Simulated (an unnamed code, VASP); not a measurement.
Two plane-wave programs on FeO

File INCAR:

```
PREC = Accurate
ENCUT = 520
EDIFF = 1E-6
ISMEAR = -1
SIGMA = 0.05
LREAL = False
LASPH = True
NELM = 150
ALGO = Normal
ISIF = 2
LWAVE = False
LCHARG = False
ISPIN = 2
MAGMOM = 3 3 0 0
LORBIT = 11
LMAXMIX = 4
GGA = PE
NBANDS = 26
```

Contents of KPOINTS:

```
regular mesh
0
Gamma
  9 9 5
```

POSCAR

```
FeO
1.0
    3.0458920022      0.0000000000      0.0000000000
    0.0000000000      3.0458920022      0.0000000000
    0.0000000000      0.0000000000      5.4642115070
Fe O
2 2
Direct
    0.4945490000      0.0058170000      0.4987940000
   -0.0036020000      0.4892050000      0.0041160000
    0.4831590000      0.5007770000      0.2568310000
    0.5100890000      0.5110770000      0.7449730000
```

The input input.yaml:

```yaml
crystal:
  lattice:
    - [3.0458920022, 0.0, 0.0]
    - [0.0, 3.0458920022, 0.0]
    - [0.0, 0.0, 5.464211507]
  atoms:
    - { symbol: Fe, position: [0.494549, 0.005817, 0.498794], spin: 3.0 }
    - { symbol: Fe, position: [-0.003602, 0.489205, 0.004116], spin: 3.0 }
    - { symbol: O, position: [0.483159, 0.500777, 0.256831] }
    - { symbol: O, position: [0.510089, 0.511077, 0.744973] }
hamiltonian:
  xc: pbe
  pseudopotentials: { kind: paw }
magnetization:
  spin_polarized: true
kpoints:
  mp_grid: { grid: [9, 9, 5] }
scf:
  occupations: { method: fermi_dirac, width: 0.05 }
output:
  forces: true
  stress: true
  eigenvalues: true
```

Change from the starting cell: atoms moved at random, drawn with an rms of 0.05 Å.

Alike in both runs: task single point; functional PBE; k mesh 9 × 9 × 5; occupations fermi-dirac, width 0.05 eV; collinear spin.

|  | VASP | unnamed code |
| --- | --- | --- |
| version | VASP 6.6.1 | unnamed code |
| potentials or method | VASP PAW PBE potentials, release 64 (Fe, O) | unnamed-code PAW |
| plane-wave cutoff (eV) | 520 | 420 |
| valence electrons in the cell | 28 | 44 |

```csv
,VASP,unnamed code,unnamed code less VASP
gap on the k mesh at the Fermi level (eV),none,none,-
pressure (GPa),-9.0,-11.6,-2.57
"traceless stress, the component that is largest in VASP (GPa)",-2.36,-2.20,+0.160
rms of the force components (eV/Å),0.142,0.218,+0.0761
net moment per atom (μB),1.87,0.00,-1.868
size of the moment on the site where the two differ most (μB),3.49,3.15,-0.345
```

The net moments are unlike, so the other rows may belong to different states. Site moments also hang on the region over which each program counts them. Atom by atom the forces differ by 0.087 eV/Å (rms over components). A gap of «none» marks a metal or a gap that the smearing closes. VASP's potentials hold 28 valence electrons a cell and the unnamed code's 44, so a difference there can come from the potentials and not from the codes.

Cost of the runs:

|  | VASP | unnamed code |
| --- | --- | --- |
| wall time | not given | 27 s |
| run on | 1 core | 2 threads |
| processor | Intel Xeon 6975P-C (Granite Rapids) | AMD EPYC 9B45 (Zen 5) |
| launch command | `mpirun -np 1 vasp_std > vasp.out` | `dft run input.yaml --threads 2 --pin off --max-ram 5120MiB --backend cpu --events-out ev --progress --plain --runs-dir out` |

Each run was timed once on a host shared with other jobs, which can slow it. A run may also have computed things that aren't shown. The unnamed code was a development build. These times show the scale of the cost.
